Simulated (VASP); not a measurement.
Wanted: the native input for a VASP 6.6.1 run.

```yaml
Task: single point
Functional: PBE
Dispersion: D3(BJ)
Potentials_or_basis: VASP PAW PBE potentials, release 64 (Zr_sv, N)
Cutoff: 520 eV
k_mesh: 9 × 9 × 1
Occupations: gaussian, width 0.1 eV
Spin: collinear spin
Starting_moments: "[0.0, 0.0, 0.0, 3.0] μB"
Dipole_correction: yes
Further_INCAR_settings: ALGO = Normal; EDIFF = 1e-06; NBANDS = 29; NELMDL = -8
```

The structure of ZrN lies in POSCAR:

```
ZrN
1.0
    3.2174032546      0.0000000000      0.0000000000
   -1.6087016273      2.7863529527      0.0000000000
    0.0000000000      0.0000000000     17.9955028745
Zr N
2 2
Direct
    0.3333333333      0.6666666666      0.3609514510
    0.6666666667      0.3333333333      0.2222777562
    0.0000000000      0.0000000000      0.2916146036
    0.6666666667      0.8333333333      0.4494828002
```

One way to write it, as run:

INCAR

```
  PREC = Accurate
  ENCUT = 520
  EDIFF = 1E-6
  ISMEAR = 0
  SIGMA = 0.1
  LREAL = False
  LASPH = True
  NELM = 200
  ALGO = Normal
  ISIF = 2
  LWAVE = False
  LCHARG = True
  ISPIN = 2
  MAGMOM = 0 0 0 3
  LORBIT = 11
  LMAXMIX = 4
  LDIPOL = True
  IDIPOL = 3
  DIPOL = 0.5 0.5 0.331
  GGA = PE
  IVDW = 12
  LELF = True
  LVHAR = True
  LVACPOTAV = True
  NBANDS = 29
  GGA_COMPAT = False
  NELMDL = -8
```

KPOINTS

```
Automatic mesh
0
Gamma
  9 9 1
```

Potentials or basis: VASP PAW PBE potentials, release 64 (Zr_sv, N).

The run is started by

```sh
$ cat potpaw_PBE.64/Zr_sv/POTCAR potpaw_PBE.64/N/POTCAR > POTCAR
$ mpirun -np 1 vasp_std > vasp.out
```

It gave:

```yaml
Largest_force: 2.383 eV/Å
Net_moment: 1.85 μB per cell
Site_moments: Zr -0.00, +0.47; N +0.03, +0.59 μB
Valence_electrons_inside_the_program's_atomic_spheres: Zr 10.17, 9.86; N 3.74, 3.52
Dispersion_energy_per_atom: -0.252 eV
```

Run time: 13 min on 1 thread of Oxide Virtual Turin-like Processor (shared host), peak memory 0.4 GiB.
